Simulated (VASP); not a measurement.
# LaNb2F3 (P-3m1) in VASP: further runs, part 2 of 2

VASP 6.6.1.

## 3. Single point, PBE

This run uses another cell than the first one, of 19.91 Å³/atom.

INCAR reads:

```
SYSTEM = LaNb2F3
  PREC = Accurate
  ENCUT = 520
  EDIFF = 1E-6
  ISMEAR = 0
  SIGMA = 0.1
  LREAL = .False.
  LASPH = .True.
  NELM = 100
  ALGO = Normal
  ISIF = 2
  LWAVE = .False.
  LCHARG = .False.
  GGA = PE
  NBANDS = 38
```

KPOINTS reads:

```
regular mesh
0
Gamma
  12 12 6
  0 0 0
```

POSCAR reads:

```
LaNb2F3
1.0
    3.9861794394      0.0000000000      0.0000000000
   -1.9930897197      3.4521326586      0.0000000000
    0.0000000000      0.0000000000      8.6832894345
La Nb F
1 2 3
Direct
    0.0000000000      0.0000000000      0.0000000000
    0.3333333333      0.6666666667      0.5877463051
    0.6666666667      0.3333333333      0.4122536949
    0.3333333333      0.6666666667      0.0675763550
    0.6666666667      0.3333333333      0.9324236450
    0.0000000000      0.0000000000      0.5000000000
```

Potentials or basis: VASP PAW PBE potentials, release 64 (La, Nb_sv, F).

The run is started by

```console
cat potpaw_PBE.64/La/POTCAR potpaw_PBE.64/Nb_sv/POTCAR potpaw_PBE.64/F/POTCAR > POTCAR
mpirun -np 1 vasp_std > vasp.out
```

OUTCAR:

```text
SYSTEM = LaNb2F3
   PREC = Accurate
   ENCUT = 520
   EDIFF = 1E-6
   ISMEAR = 0
   LREAL = .False.
   LASPH = .True.
   NELM = 100
   ISIF = 2
   GGA = PE

 ion  position               nearest neighbor table
   1  0.000  0.000  0.000-   4 2.38   5 2.38   5 2.38   4 2.38   5 2.38   4 2.38
   2  0.333  0.667  0.588-   6 2.42   6 2.42   6 2.42   3 2.76   3 2.76   3 2.76
   3  0.667  0.333  0.412-   6 2.42   6 2.42   6 2.42   2 2.76   2 2.76   2 2.76
   4  0.333  0.667  0.068-   1 2.38   1 2.38   1 2.38
   5  0.667  0.333  0.932-   1 2.38   1 2.38   1 2.38
   6  0.000  0.000  0.500-   2 2.42   3 2.42   3 2.42   2 2.42   3 2.42   2 2.42

  LATTYP: Found a hexagonal cell.
 ALAT       =     3.9861794394
 C/A-ratio  =     2.1783488592

  Lattice vectors:

 A1 = (   3.9861794394,   0.0000000000,   0.0000000000)
 A2 = (  -1.9930897197,   3.4521326586,   0.0000000000)
 A3 = (   0.0000000000,   0.0000000000,   8.6832894345)

Analysis of symmetry for initial positions (statically):
=====================================================================
 Subroutine PRICEL returns:
 Original cell was already a primitive cell.

 Routine SETGRP: Setting up the symmetry group for a
 hexagonal supercell.

 Subroutine GETGRP returns: Found 12 space group operations
[... 173 lines left out ...]

 E-fermi :   6.7321     XC(G=0):  -9.8201

 val. band max:        6.7240682738   @ k =   0.3333   0.3333   0.5000
 cond. band min:       6.7381548671   @ k =   0.3333   0.2500   0.1667
 fundamental gap:      0.0140865933
 Fermi energy:         6.7320816342

 k-point     1 :       0.0000    0.0000    0.0000
  band No.  band energies     occupation
      1     -48.5581      2.00000
      2     -48.3273      2.00000
      3     -27.3172      2.00000
      4     -24.8055      2.00000
      5     -24.8055      2.00000
      6     -24.6372      2.00000
[... 973 lines left out ...]
     37       8.0848      0.00000
     38       8.1669      0.00000

 [... further k-points ...]
[... 5 lines left out ...]
  --------------------------------------------------------------------------------------
  -------------------------------------------------------------------------------------
  Total       -0.2069639     -0.2069639     -0.1799183      0.0000000     -0.0000000      0.0000000
  in kB       -2.7750874     -2.7750874     -2.4124439      0.0000000     -0.0000000      0.0000000
  external PRESSURE =      -2.6542062 kB  Pullay stress =       0.0000000 kB

 VOLUME and BASIS-vectors are now :
 -----------------------------------------------------------------------------
  energy-cutoff  :      520.00
  volume of cell :      119.49
      direct lattice vectors                 reciprocal lattice vectors
     3.986179439  0.000000000  0.000000000     0.250866780  0.144838003  0.000000000
    -1.993089720  3.452132659  0.000000000     0.000000000  0.289676006  0.000000000
     0.000000000  0.000000000  8.683289435     0.000000000  0.000000000  0.115163730

 POSITION                                       TOTAL-FORCE (eV/Angst)
 -----------------------------------------------------------------------------------
      0.00000      0.00000      0.00000        -0.000000      0.000000      0.000000
     -0.00000      2.30142      5.10357        -0.000000      0.000000     -0.001863
      1.99309      1.15071      3.57972         0.000000     -0.000000      0.001863
     -0.00000      2.30142      0.58679         0.000000     -0.000000     -0.012070
      1.99309      1.15071      8.09650        -0.000000      0.000000      0.012070
      0.00000      0.00000      4.34164        -0.000000      0.000000      0.000000
 -----------------------------------------------------------------------------------
    total drift:                                0.000000      0.000000     -0.000000

  FREE ENERGIE OF THE ION-ELECTRON SYSTEM (eV)
  ---------------------------------------------------
  free  energy   TOTEN  =       -39.2812804914 eV

  energy  without entropy=      -39.2524137786  energy(sigma->0) =      -39.26684714
```

OSZICAR:

```text
N       E                     dE             d eps       ncg     rms          rms(c)
DAV:   1     0.831200645077E+03    0.83120E+03   -0.27350E+04  8344   0.206E+03
DAV:   2     0.111587618638E+03   -0.71961E+03   -0.66683E+03  8772   0.560E+02
DAV:   3    -0.267582675856E+02   -0.13835E+03   -0.13309E+03 11580   0.237E+02
DAV:   4    -0.400573842454E+02   -0.13299E+02   -0.11911E+02 12248   0.625E+01
DAV:   5    -0.417070593178E+02   -0.16497E+01   -0.15465E+01 14928   0.191E+01    0.115E+01
DAV:   6    -0.398515729348E+02    0.18555E+01   -0.28759E+01 11064   0.253E+01    0.543E+00
DAV:   7    -0.392858095607E+02    0.56576E+00   -0.58186E+00 13196   0.123E+01    0.352E+00
DAV:   8    -0.392713978373E+02    0.14412E-01   -0.91835E-01 11964   0.419E+00    0.162E+00
DAV:   9    -0.392879219359E+02   -0.16524E-01   -0.30181E-01 13120   0.270E+00    0.679E-01
DAV:  10    -0.392812172808E+02    0.67047E-02   -0.11416E-01 12000   0.125E+00    0.230E-01
DAV:  11    -0.392811674156E+02    0.49865E-04   -0.15256E-02 13650   0.579E-01    0.775E-02
DAV:  12    -0.392812732776E+02   -0.10586E-03   -0.93645E-04 13328   0.145E-01    0.348E-02
DAV:  13    -0.392812859528E+02   -0.12675E-04   -0.15980E-04 12686   0.689E-02    0.154E-02
DAV:  14    -0.392812791377E+02    0.68151E-05   -0.78480E-05 11338   0.266E-02    0.439E-03
DAV:  15    -0.392812802546E+02   -0.11170E-05   -0.93406E-06  8152   0.143E-02    0.255E-03
DAV:  16    -0.392812804914E+02   -0.23676E-06   -0.30997E-06  7988   0.963E-03
   1 F= -.39281280E+02 E0= -.39266847E+02  d E =-.288667E-01
```

stdout:

```text
POSCAR found type information on POSCAR LaNbF
 POSCAR found :  3 types and       6 ions
 scaLAPACK will be used
 LDA part: xc-table for (Slater+PW92), standard interpolation
 POSCAR, INCAR and KPOINTS ok, starting setup
 FFT: planning ... GRIDC
 FFT: planning ... GRID_SOFT
 FFT: planning ... GRID
 WAVECAR not read
 entering main loop
```

Run time: 7.1 min. Hardware: 1 thread of Intel Xeon Platinum 8559C (Emerald Rapids), shared host; peak memory 0.56 GiB.

What came out:

| Item | Value |
| --- | --- |
| Free energy | -39.2813 eV |
| Pressure | -0.3 GPa |
| Largest force | 0.012 eV/Å |
| Band gap on the k mesh | zero (bands 29 and 30 overlap by 0.36 eV) |

Forces on the atoms (eV/Å):
```
La   0.000  0.000  0.000
Nb   0.000  0.000 -0.002
Nb   0.000  0.000  0.002
F    0.000  0.000 -0.012
F    0.000  0.000  0.012
F    0.000  0.000  0.000
```

Levels at points of the mesh, in eV from the Fermi level:
| k point | band 26 | band 27 | band 28 | band 29 | band 30 | band 31 | band 32 | band 33 |
| --- | --- | --- | --- | --- | --- | --- | --- | --- |
| (0.00, 0.00, 0.00) | -1.64 | -1.64 | -0.97 | 0.12 | 0.76 | 0.78 | 0.78 | 1.13 |
| (0.50, 0.00, 0.00) | -1.01 | -0.97 | -0.91 | -0.15 | -0.02 | 0.67 | 0.90 | 1.08 |
| (0.00, 0.00, 0.50) | -1.63 | -1.63 | -1.17 | -0.96 | 0.79 | 0.79 | 1.09 | 1.15 |
| (0.50, 0.00, 0.50) | -1.04 | -0.98 | -0.76 | -0.46 | 0.29 | 0.68 | 0.94 | 1.08 |

Caveat: spin-orbit coupling is left out, which moves the levels of the heavy elements.

The gap in the log of VASP goes by the Fermi energy; the results here count the filled bands.